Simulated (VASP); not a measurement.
# VN2 (I4/mcm) in VASP: further runs

Runs on VN2. Level: PBEsol. Tasks: single point, relaxation of cell and atoms.

Program: VASP 6.6.1. These are calculated values, not measurements. Logs are shortened: lines on timing, memory, paths and dates and some standing lists are left out, and cuts for length are marked.

## 1. The cell of the first run

It takes space group I4/mcm (No. 140, tetragonal). The conventional cell has a = 4.261 Å, b = 4.261 Å, c = 4.911 Å, α = 90.00°, β = 90.00°, γ = 90.00°. V (site symmetry 422) has 8 N at 2.11 Å and 2 V at 2.46 Å within 2.8 Å. N (site symmetry m2m) has 1 N at 1.38 Å within 1.8 Å.

## 2. Single point, PBEsol

Input file INCAR:

```
ALGO = Fast ; EDIFF = 1E-6
ENCUT = 520 ; GGA = PS
ISIF = 2 ; ISMEAR = 0
LASPH = True ; LCHARG = True
LELF = True ; LREAL = False
LVHAR = True ; LWAVE = False
NBANDS = 32 ; NELM = 80
PREC = Accurate ; SIGMA = 0.1
```

Input file KPOINTS:

```
k-points
0
Gamma
  12 12 12
```

Input file POSCAR:

```
VN2
1.0
   -2.1303226050      2.1303226050      2.4552814621
    2.1303226050     -2.1303226050      2.4552814621
    2.1303226050      2.1303226050     -2.4552814621
V N
2 4
Direct
    0.2500000000      0.2500000000      0.0000000000
    0.7500000000      0.7500000000      0.0000000000
    0.1142608421      0.6142608421      0.7285216842
    0.6142608421      0.8857391579      0.5000000000
    0.8857391579      0.3857391579      0.2714783158
    0.3857391579      0.1142608421      0.5000000000
```

Potentials or basis: VASP PAW PBE potentials, release 64 (V_sv, N).

Started as:

```
> cat potpaw_PBE.64/V_sv/POTCAR potpaw_PBE.64/N/POTCAR > POTCAR
> mpirun -np 1 vasp_std > vasp.out
```

OUTCAR:

```text
EDIFF = 1E-6
   ENCUT = 520
   GGA = PS
   ISIF = 2
   ISMEAR = 0
   LASPH = True
   LREAL = False
   NELM = 80
   PREC = Accurate

 ion  position               nearest neighbor table
   1  0.250  0.250  0.000-   5 2.11   3 2.11   6 2.11   6 2.11   4 2.11   4 2.11   3 2.11   5 2.11
                             2 2.46   2 2.46
   2  0.750  0.750  0.000-   5 2.11   3 2.11   4 2.11   4 2.11   6 2.11   6 2.11   5 2.11   3 2.11
                             1 2.46   1 2.46
   3  0.114  0.614  0.729-   5 1.38   1 2.11   2 2.11   2 2.11   1 2.11
   4  0.614  0.886  0.500-   6 1.38   2 2.11   1 2.11   2 2.11   1 2.11
   5  0.886  0.386  0.271-   3 1.38   2 2.11   1 2.11   2 2.11   1 2.11
   6  0.386  0.114  0.500-   4 1.38   1 2.11   2 2.11   1 2.11   2 2.11

  LATTYP: Found a body centered tetragonal cell.
 ALAT       =     4.2606452100
 C/A-ratio  =     1.1525397404

  Lattice vectors:

 A1 = (  -2.1303226050,   2.1303226050,   2.4552814621)
 A2 = (   2.1303226050,  -2.1303226050,   2.4552814621)
 A3 = (   2.1303226050,   2.1303226050,  -2.4552814621)

Analysis of symmetry for initial positions (statically):
=====================================================================
 Subroutine PRICEL returns:
 Original cell was already a primitive cell.

 Routine SETGRP: Setting up the symmetry group for a
 body centered tetragonal supercell.

 Subroutine GETGRP returns: Found 16 space group operations
 (whereof  8 operations were pure point group operations)
 out of a pool of 16 trial point group operations.

The static configuration has the point symmetry C_4h.
 The point group associated with its full space group is D_4h.

Analysis of symmetry for dynamics (positions and initial velocities):
=====================================================================
 Subroutine PRICEL returns:
 Original cell was already a primitive cell.

 Routine SETGRP: Setting up the symmetry group for a
 body centered tetragonal supercell.

 Subroutine GETGRP returns: Found 16 space group operations
 (whereof  8 operations were pure point group operations)
 out of a pool of 16 trial point group operations.

The dynamic configuration has the point symmetry C_4h.
 The point group associated with its full space group is D_4h.

 Subroutine INISYM returns: Found 16 space group operations
 (whereof  8 operations are pure point group operations),
 and found     1 'primitive' translations

----------------------------------------------------------------------------------------

                                     Primitive cell

  volume of cell :      44.5710

  direct lattice vectors                    reciprocal lattice vectors
    -2.130322605  2.130322605  2.455281462     0.000000000  0.234706236  0.203642640
     2.130322605 -2.130322605  2.455281462     0.234706236  0.000000000  0.203642640
     2.130322605  2.130322605 -2.455281462     0.234706236  0.234706236  0.000000000

  length of vectors
     3.886509470  3.886509470  3.886509470     0.310736773  0.310736773  0.331924742

  position of ions in fractional coordinates (direct lattice)
     0.250000000  0.250000000  0.000000000
     0.750000000  0.750000000  0.000000000
     0.114260842  0.614260842  0.728521684
     0.614260842  0.885739158  0.500000000
     0.885739158  0.385739158  0.271478316
     0.385739158  0.114260842  0.500000000

  ion indices of the primitive-cell ions
   primitive index   ion index
                 1           1
                 2           2
                 3           3
                 4           4
                 5           5
                 6           6

----------------------------------------------------------------------------------------

 KPOINTS: k-points

Automatic generation of k-mesh.
 Grid dimensions read from file:
 generate k-points for:   12   12   12

 Generating k-lattice:

  Cartesian coordinates                     Fractional coordinates (reciprocal lattice)
     0.000000000  0.019558853  0.016970220     0.083333333  0.000000000 -0.000000000
     0.019558853  0.000000000  0.016970220     0.000000000  0.083333333 -0.000000000
     0.019558853  0.019558853  0.000000000     0.000000000  0.000000000  0.083333333

  Length of vectors
     0.025894731  0.025894731  0.027660395

  Shift w.r.t. Gamma in fractional coordinates (k-lattice)
     0.000000000  0.000000000  0.000000000

 Subroutine IBZKPT returns following result:
 ===========================================

 Found    163 irreducible k-points:

 Following reciprocal coordinates:
            Coordinates               Weight
  0.000000  0.000000  0.000000      1.000000
  0.083333 -0.000000  0.000000      8.000000
  0.166667 -0.000000  0.000000      8.000000
  0.250000  0.000000 -0.000000      8.000000
  0.333333  0.000000 -0.000000      8.000000
  0.416667  0.000000 -0.000000      8.000000
[... 16 lines left out ...]
  0.500000  0.166667  0.000000     16.000000
 -0.416667  0.166667  0.000000     16.000000
 [... further k-points ...]
   k-points           NKPTS =    163   k-points in BZ     NKDIM =    163   number of bands    NBANDS=     32
   number of dos      NEDOS =    301   number of ions     NIONS =      6
   total plane-waves  NPLWV =  27000
   dimension x,y,z NGX =    30 NGY =   30 NGZ =   30
   dimension x,y,z NGXF=    60 NGYF=   60 NGZF=   60
   ions per type =               2   4
   NGX,Y,Z   is equivalent  to a cutoff of  12.83, 12.83, 12.83 a.u.
   NGXF,Y,Z  is equivalent  to a cutoff of  25.67, 25.67, 25.67 a.u.
 SYSTEM =  unknown system
   PREC   = accura    normal or accurate (medium, high low for compatibility)
   ISTART =      0    job   : 0-new  1-cont  2-samecut
   ICHARG =      2    charge: 1-file 2-atom 10-const
   ISPIN  =      1    spin polarized calculation?
   LNONCOLLINEAR =      F non collinear calculations
   LSORBIT =      F    spin-orbit coupling
   LASPH  =      T    aspherical Exc in radial PAW
   ENCUT  =  520.0 eV  38.22 Ry    6.18 a.u.   7.23  7.23  7.23*2*pi/ulx,y,z
   NELM   =     80;   NELMIN=  2; NELMDL= -5     # of ELM steps
   EDIFF  = 0.1E-05   stopping-criterion for ELM
   LREAL  =      F    real-space projection
   EDIFFG = 0.1E-04   stopping-criterion for IOM
   NSW    =      0    number of steps for IOM
   IBRION =     -1    ionic relax: 0-MD 1-quasi-New 2-CG
   NFREE  =      0    steps in history (QN), initial steepest desc. (CG)
   ISIF   =      2    stress and relaxation
   ISYM   =      2    0-nonsym 1-usesym 2-fastsym
   POTIM  = 0.5000    time-step for ionic-motion
   TEBEG  =    0.0;   TEEND  =   0.0 temperature during run
   PSTRESS=    0.0 pullay stress
   NELECT =      46.0000    total number of electrons
   NUPDOWN=      -1.0000    fix difference up-down
   EMIN   =  10.00;   EMAX   =-10.00  energy-range for DOS
   EFERMI =   0.00;   METHOD = LEGACY
   ISMEAR =     0;   SIGMA  =   0.10  broadening in eV -4-tet -1-fermi 0-gaus
   EFERMI_NEDOS =   21; number of points for ismear=-14 and -15
   IALGO  =     68    algorithm
   IMIX   =      4    mixing-type and parameters
     AMIX     =   0.40;   BMIX     =  1.00
     AMIX_MAG =   1.60;   BMIX_MAG =  1.00
  volume/ion in A,a.u.               =       7.43        50.13
  Fermi-wavevector in a.u.,A,eV,Ry     =   1.654411  3.126384 37.240180  2.737076
  Thomas-Fermi vector in A             =   2.742683
   LORBIT       =      0    0 simple, 1 ext, 2 COOP (PROOUT), +10 PAW based schemes
   GGA     = PS    functional components
   LHFCALC =     F    Hartree Fock is set to
   AEXX    =    0.0000 exact exchange contribution
   IVDW    =     0    specifies the selected vdW correction
   LEPSILON=     F    determine dielectric tensor
   LRPA    =     F    only Hartree local field effects (RPA)
 non-spin polarized calculation
 RMM-DIIS sequential band-by-band and
 Gauss-broadening in eV      SIGMA  =   0.10
  energy-cutoff  :      520.00
  volume of cell :       44.57
 maximum number of plane-waves:      1217
 NGX is ok and might be reduce to    30

 number of electron      45.9999998 magnetization

 Free energy of the ion-electron system (eV)
  ---------------------------------------------------
  ext. energy  EPLUGINS =         0.00000000
  ---------------------------------------------------
  free energy    TOTEN  =       -56.98823048 eV

  energy without entropy =      -56.97605364  energy(sigma->0) =      -56.98214206

 E-fermi :  11.9108     XC(G=0): -14.0786

 val. band max:       11.9043627586   @ k =  -0.3333   0.4167   0.3333
 cond. band min:      11.9172416059   @ k =  -0.4167   0.4167   0.0833
 fundamental gap:      0.0128788473
 Fermi energy:        11.9108293766

 k-point     1 :       0.0000    0.0000    0.0000
  band No.  band energies     occupation
      1     -53.4643      2.00000
      2     -53.2708      2.00000
      3     -27.7344      2.00000
      4     -27.4289      2.00000
      5     -27.4289      2.00000
      6     -27.4219      2.00000
[... 24 lines left out ...]
     31      14.2523      0.00000
     32      16.5976      0.00000

 k-point     2 :       0.0833   -0.0000    0.0000
  band No.  band energies     occupation
      1     -53.4609      2.00000
      2     -53.2740      2.00000
      3     -27.7191      2.00000
      4     -27.4297      2.00000
      5     -27.4294      2.00000
      6     -27.4234      2.00000
[... 24 lines left out ...]
     31      14.4029      0.00000
     32      16.4821      0.00000
[... 733 lines left out ...]
     31      14.8871      0.00000
     32      15.7892      0.00000

 k-point    24 :      -0.4167    0.1667    0.0000
  band No.  band energies     occupation
      1     -53.4271      2.00000
      2     -53.3063      2.00000
      3     -27.6207      2.00000
      4     -27.5341      2.00000
      5     -27.4468      2.00000
      6     -27.4193      2.00000
[... 24 lines left out ...]
     31      15.0424      0.00000
     32      15.7650      0.00000

 [... further k-points ...]

------------------------ aborting loop because EDIFF is reached ----------------------------------------

  FORCE on cell =-STRESS in cart. coord.  units (eV):
  Direction    XX          YY          ZZ          XY          YZ          ZX
  --------------------------------------------------------------------------------------
  -------------------------------------------------------------------------------------
  Total        0.2885013      0.2885013      0.1521853      0.0000000      0.0000000      0.0000000
  in kB       10.3706575     10.3706575      5.4705538      0.0000000      0.0000000      0.0000000
  external PRESSURE =       8.7372896 kB  Pullay stress =       0.0000000 kB

 VOLUME and BASIS-vectors are now :
 -----------------------------------------------------------------------------
  energy-cutoff  :      520.00
  volume of cell :       44.57
      direct lattice vectors                 reciprocal lattice vectors
    -2.130322605  2.130322605  2.455281462     0.000000000  0.234706236  0.203642640
     2.130322605 -2.130322605  2.455281462     0.234706236  0.000000000  0.203642640
     2.130322605  2.130322605 -2.455281462     0.234706236  0.234706236  0.000000000

 POSITION                                       TOTAL-FORCE (eV/Angst)
 -----------------------------------------------------------------------------------
      0.00000      0.00000      1.22764         0.000000     -0.000000      0.000000
      0.00000      0.00000      3.68292         0.000000     -0.000000      0.000000
      2.61715      0.48682      0.00000         0.061018      0.061018     -0.000000
      1.64350      0.48682      2.45528        -0.061018      0.061018      0.000000
     -0.48682      1.64350      2.45528        -0.061018     -0.061018      0.000000
      0.48682      1.64350      0.00000         0.061018     -0.061018      0.000000
 -----------------------------------------------------------------------------------
    total drift:                                0.000000     -0.000000      0.000000

  FREE ENERGIE OF THE ION-ELECTRON SYSTEM (eV)
  ---------------------------------------------------
  free  energy   TOTEN  =       -56.9882304827 eV

  energy  without entropy=      -56.9760536410  energy(sigma->0) =      -56.98214206
```

Run time: 6.5 min. Hardware: 1 thread of Oxide Virtual Turin-like, shared host; peak memory 0.26 GiB.

Results:

```
Free energy            : -56.9882 eV
Pressure               : 0.9 GPa
Largest force          : 0.086 eV/Å
Band gap on the k mesh : zero (bands 23 and 24 overlap by 0.41 eV)
```

Forces on the atoms (eV/Å):
```
V    0.000  0.000  0.000
V    0.000  0.000  0.000
N    0.061  0.061  0.000
N   -0.061  0.061  0.000
N   -0.061 -0.061  0.000
N    0.061 -0.061  0.000
```

Stress tensor (GPa, compression positive):
```
1.04 0.00 0.00
0.00 1.04 0.00
0.00 0.00 0.55
```

Caveat: the PAW data sets were made with another functional, which shifts forces and pressure a little; the run has no spin polarisation.

## 3. Relaxation of cell and atoms, PBEsol

Input file INCAR:

```
SYSTEM = VN2
PREC = Accurate
ENCUT = 600
EDIFF = 1E-6
ISMEAR = 0
SIGMA = 0.1
LREAL = .False.
LASPH = .True.
NELM = 80
ALGO = Fast
ISIF = 3
LWAVE = .False.
LCHARG = .False.
GGA = PS
IBRION = 2
NSW = 100
EDIFFG = -0.005
```

Input file KPOINTS:

```
regular mesh
0
Gamma
  12 12 12
  0 0 0
```

Input file POSCAR:

```
VN2
1.0
   -2.1277737179      2.1277737179      2.4631892433
    2.1277737179     -2.1277737179      2.4631892433
    2.1277737179      2.1277737179     -2.4631892433
V N
2 4
Direct
    0.2500000000      0.2500000000      0.0000000000
    0.7500000000      0.7500000000      0.0000000000
    0.1142592873      0.6142592873      0.7285185746
    0.6142592873      0.8857407127      0.5000000000
    0.8857407127      0.3857407127      0.2714814254
    0.3857407127      0.1142592873      0.5000000000
```

Potentials or basis: VASP PAW PBE potentials, release 64 (V_sv, N).

Started as:

```
> cat potpaw_PBE.64/V_sv/POTCAR potpaw_PBE.64/N/POTCAR > POTCAR
> mpirun -np 1 vasp_std > vasp.out
```

OUTCAR:

```text
SYSTEM = VN2
   PREC = Accurate
   ENCUT = 600
   EDIFF = 1E-6
   ISMEAR = 0
   LREAL = .False.
   LASPH = .True.
   NELM = 80
   ISIF = 3
   GGA = PS
   IBRION = 2
   NSW = 100
   EDIFFG = -0.005

 ion  position               nearest neighbor table
   1  0.250  0.250  0.000-   5 2.11   4 2.11   3 2.11   5 2.11   6 2.11   6 2.11   3 2.11   4 2.11
                             2 2.46   2 2.46
   2  0.750  0.750  0.000-   6 2.11   5 2.11   3 2.11   4 2.11   5 2.11   4 2.11   6 2.11   3 2.11
                             1 2.46   1 2.46
   3  0.114  0.614  0.729-   5 1.38   1 2.11   1 2.11   2 2.11   2 2.11
   4  0.614  0.886  0.500-   6 1.38   2 2.11   1 2.11   2 2.11   1 2.11
   5  0.886  0.386  0.271-   3 1.38   2 2.11   1 2.11   2 2.11   1 2.11
   6  0.386  0.114  0.500-   4 1.38   1 2.11   2 2.11   1 2.11   2 2.11

  LATTYP: Found a body centered tetragonal cell.
 ALAT       =     4.2555474358
 C/A-ratio  =     1.1576368401

  Lattice vectors:

 A1 = (  -2.1277737179,   2.1277737179,   2.4631892433)
 A2 = (   2.1277737179,  -2.1277737179,   2.4631892433)
 A3 = (   2.1277737179,   2.1277737179,  -2.4631892433)

Analysis of symmetry for initial positions (statically):
[... 191 lines left out ...]
  --------------------------------------------------------------------------------------
  -------------------------------------------------------------------------------------
  Total        0.3596642      0.3596642     -0.3456555      0.0000000      0.0000000     -0.0000000
  in kB       12.9181139     12.9181139    -12.4149606      0.0000000      0.0000000     -0.0000000
  external PRESSURE =       4.4737557 kB  Pullay stress =       0.0000000 kB
[... 267 lines left out ...]
--------------------------------------- Ionic step        8  -------------------------------------------

 number of electron      45.9999992 magnetization

 Free energy of the ion-electron system (eV)
  ---------------------------------------------------
  ext. energy  EPLUGINS =         0.00000000
  ---------------------------------------------------
  free energy    TOTEN  =       -56.99799683 eV

  energy without entropy =      -56.98579062  energy(sigma->0) =      -56.99189373

 E-fermi :  11.8909     XC(G=0): -14.0735

 val. band max:       11.8867838723   @ k =  -0.2500  -0.4167   0.2500
 cond. band min:      11.8940973280   @ k =  -0.4167   0.4167   0.0833
 fundamental gap:      0.0073134557
 Fermi energy:        11.8909342117

 k-point     1 :       0.0000    0.0000    0.0000
  band No.  band energies     occupation
      1     -53.4841      2.00000
      2     -53.2911      2.00000
      3     -27.7537      2.00000
      4     -27.4488      2.00000
      5     -27.4488      2.00000
      6     -27.4423      2.00000
[... 709 lines left out ...]
     26      12.9339      0.00000
     27      13.4805      0.00000

 [... further k-points ...]

------------------------ aborting loop because EDIFF is reached ----------------------------------------

  FORCE on cell =-STRESS in cart. coord.  units (eV):
  Direction    XX          YY          ZZ          XY          YZ          ZX
  --------------------------------------------------------------------------------------
  -------------------------------------------------------------------------------------
  Total       -0.0041844     -0.0041844     -0.0258358      0.0000000     -0.0000000      0.0000000
  in kB       -0.1502568     -0.1502568     -0.9277297      0.0000000     -0.0000000      0.0000000
  external PRESSURE =      -0.4094144 kB  Pullay stress =       0.0000000 kB
[... 21 lines left out ...]
  FREE ENERGIE OF THE ION-ELECTRON SYSTEM (eV)
  ---------------------------------------------------
  free  energy   TOTEN  =       -56.9979968341 eV

  energy  without entropy=      -56.9857906202  energy(sigma->0) =      -56.99189373

 reached required accuracy - stopping structural energy minimisation
```

CONTCAR:

```text
VN2
   1.00000000000000
    -2.1313229196419838    2.1313229196419838    2.4555715380804686
     2.1313229196419838   -2.1313229196419838    2.4555715380804686
     2.1313229196419838    2.1313229196419838   -2.4555715380804686
  V               N
     2     4
Direct
     0.2500000000000000    0.2500000000000000    0.0000000000000000
     0.7500000000000000    0.7500000000000000    0.0000000000000000
     0.1145144753595627    0.6145144753595626    0.7290289507191253
     0.6145144753595626    0.8854855246404374    0.5000000000000000
     0.8854855246404374    0.3854855246404373    0.2709710492808746
     0.3854855246404373    0.1145144753595627    0.5000000000000000

  0.00000000E+00  0.00000000E+00  0.00000000E+00
  0.00000000E+00  0.00000000E+00  0.00000000E+00
  0.00000000E+00  0.00000000E+00  0.00000000E+00
  0.00000000E+00  0.00000000E+00  0.00000000E+00
  0.00000000E+00  0.00000000E+00  0.00000000E+00
  0.00000000E+00  0.00000000E+00  0.00000000E+00
```

It took 14 min on 1 thread of Oxide Virtual Turin-like, shared host; peak memory 0.29 GiB.

What came out:

```
Free energy                           : -56.9980 eV
Relaxed volume                        : 7.44 Å³/atom
Relaxed cell                          : a = 3.888 Å, b = 3.888 Å, c = 3.888 Å, α = 113.51°, β = 113.51°, γ = 101.66°
Space group after relaxing (to 0.1 Å) : I4/mcm (No. 140)
Energy gained by relaxing             : 0.2 meV/atom
Ionic steps                           : 8
Pressure after relaxing               : 0.0 GPa
Band gap on the k mesh                : zero (bands 23 and 24 overlap by 0.42 eV)
```

The path:
| step | energy change (eV) | largest force (eV/Å) | pressure (GPa) | volume (Å³) |
| --- | --- | --- | --- | --- |
| 1 | 0.0000 | 0.1008 | 0.45 | 44.61 |
| 2 | 0.0003 | 0.1888 | -1.35 | 44.74 |
| 3 | -0.0012 | 0.0368 | -0.37 | 44.67 |
| 4 | -0.0014 | 0.0055 | 0.21 | 44.59 |
| 5 | -0.0015 | 0.0056 | 0.04 | 44.61 |
| 6 | -0.0015 | 0.0066 | 0.03 | 44.61 |
| 7 | -0.0015 | 0.0066 | 0.01 | 44.62 |
| 8 | -0.0015 | 0.0015 | -0.04 | 44.62 |

Final structure:
```xyz
6
Lattice="-2.1313 2.1313 2.4556 2.1313 -2.1313 2.4556 2.1313 2.1313 -2.4556" Properties=species:S:1:pos:R:3 pbc="T T T"
V     0.0000    0.0000    1.2278
V     0.0000    0.0000    3.6834
N     2.6195    0.4881    0.0000
N     1.6432    0.4881    2.4556
N    -0.4881    1.6432    2.4556
N     0.4881    1.6432    0.0000
```

Caveat: the PAW data sets were made with another functional, which shifts forces and pressure a little; the run has no spin polarisation.
